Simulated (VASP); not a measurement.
MgCd4S3: single point with PBE

Crystal: MgCd4S3.

```
Mg Cd S
1.0
     5.59558    0.00000    0.00000
     0.00000    5.59558    0.00000
     0.00000    0.00000    5.59558
Mg Cd S
1 4 3
Direct
  0.50000 0.50000 0.50000
  0.50000 0.00000 0.00000
  0.00000 0.50000 0.00000
  0.00000 0.00000 0.50000
  0.00000 0.00000 0.00000
  0.00000 0.50000 0.50000
  0.50000 0.00000 0.50000
  0.50000 0.50000 0.00000
```

The cell was generated, and may not be a known phase.

```json
{
  "Program": "VASP 6.6.1",
  "Task": "single point",
  "Functional": "PBE",
  "Potentials or basis": "VASP PAW PBE potentials, release 64 (Mg, Cd, S)",
  "Cutoff": "600 eV",
  "k mesh": "3 × 3 × 3",
  "Occupations": "gaussian, width 0.2 eV",
  "Spin": "no spin polarisation"
}
```

| Property | Result |
| --- | --- |
| Pressure | 1.0 GPa |
| Band gap on the k mesh | zero (bands 34 and 35 overlap by 0.69 eV) |

Levels at points of the mesh, in eV from the Fermi level:
| k point | band 30 | band 31 | band 32 | band 33 | band 34 | band 35 | band 36 | band 37 | band 38 | band 39 |
| --- | --- | --- | --- | --- | --- | --- | --- | --- | --- | --- |
| (0.00, 0.00, 0.00) | -3.30 | -2.52 | -2.52 | -2.52 | -0.78 | -0.78 | 0.44 | 1.20 | 1.20 | 1.20 |

It took 59 s on 1 thread of Intel(R) Xeon(R) Processor (Emerald Rapids) (shared host), peak memory 0.32 GiB.

Caveat: the k points lie up to 0.37 Å⁻¹ apart, too coarse for converged energies and pressures of a metal; semilocal functionals underestimate gaps, and a narrow one can read as zero.
